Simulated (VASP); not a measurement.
Set up this calculation in VASP 6.6.1, as the native input.

```
Task                   : single point
Functional             : PBE
Dispersion             : D3(BJ)
Potentials or basis    : VASP PAW PBE potentials, release 64 (O, H, S)
Cutoff                 : 520 eV
k mesh                 : 1 × 1 × 1
Occupations            : fermi-dirac, width 0.05 eV
Spin                   : no spin polarisation
Dipole correction      : no
Further INCAR settings : LREAL = Auto; ALGO = Normal; EDIFF = 1e-06; NBANDS = 66
```

The structure of H22SO10 lies in POSCAR:

```
H22SO10
1.0
    7.1137870000      0.0000000000      0.0000000000
    0.0000000000      7.1137870000      0.0000000000
    0.0000000000      0.0000000000      7.1137870000
O H S
10 22 1
Direct
    0.1710200207      0.5021235525      0.9594186613
    0.5182050011      0.3530046654      0.0898818028
    0.0594619996      0.0378841818      0.3681161665
    0.7906759086      0.1445924653      0.6143703768
    0.5705821667      0.9574787662      0.2632634348
    0.2168324691      0.8265920810      0.7002599319
    0.9469920873      0.2419948756      1.0862428127
    0.7214722622      0.6166617021      0.4271002210
    0.4963600962      0.0489331491      0.8336488006
    0.2273753769      0.7483777628      0.2493327394
    0.2101412370      0.6099282984      0.8788567889
    0.2963259935      0.4397938819      0.9621879317
    0.6262206051      0.4261865024      0.1268241515
    0.4652655470      0.3258742495      0.2076952824
   -0.0119908004      0.0749811598      0.2601005625
    0.1366220271     -0.0559476971      0.3111844648
    0.7514000630      0.2595523313      0.5540508874
    0.8610884751      0.0878013356      0.5110217666
    0.5970237793      1.0371269199      0.1453374975
    0.4509834213      0.8896808409      0.2454670065
    0.1083389199      0.8930123997      0.6338958420
    0.3186066718      0.9246130085      0.7440059704
    1.0116271404      0.3717007552      1.0956189720
    0.8884578636      0.2580482098      0.9524884566
    0.6388439800      0.7181125890      0.3838742993
    0.8447961683      0.6603796262      0.3867560274
    0.4733625002      0.1718915677      0.8832285813
    0.5823761662      0.0578173060      0.7264906863
    0.2061068176      0.6354421351      0.1646521044
    0.2917292857      0.6860480922      0.3597521264
    0.2263632577      0.4771720042      0.5389253291
    0.2245639348      0.2251824520      0.4411012025
    0.3520768896      0.3502635094      0.5097847321
```

These files were run (other wordings do the same):

INCAR

```
SYSTEM = H22SO10
PREC = Accurate
ENCUT = 520
EDIFF = 1E-6
ISMEAR = -1
SIGMA = 0.05
LREAL = Auto
LASPH = .True.
NELM = 120
ALGO = Normal
ISIF = 2
LWAVE = .False.
LCHARG = .True.
GGA = PE
IVDW = 12
LELF = .True.
LVHAR = .True.
NBANDS = 66
GGA_COMPAT = .False.
```

KPOINTS

```
regular mesh
0
Gamma
  1 1 1
  0 0 0
```

Potentials or basis: VASP PAW PBE potentials, release 64 (O, H, S).

Command:

```sh
$ cat potpaw_PBE.64/O/POTCAR potpaw_PBE.64/H/POTCAR potpaw_PBE.64/S/POTCAR > POTCAR
$ mpirun -np 1 vasp_gam > vasp.out
```

Results of the run:

```json
{"Pressure": "0.2 GPa", "Largest force": "3.327 eV/Å", "Band gap on the k mesh": "4.11 eV", "Dispersion energy per atom": "-0.037 eV"}
```

Caveat: the k points lie up to 0.88 Å⁻¹ apart.

Run time: 40 s on 1 thread of Intel Xeon 8481C, on a shared host, peak memory 0.41 GiB.
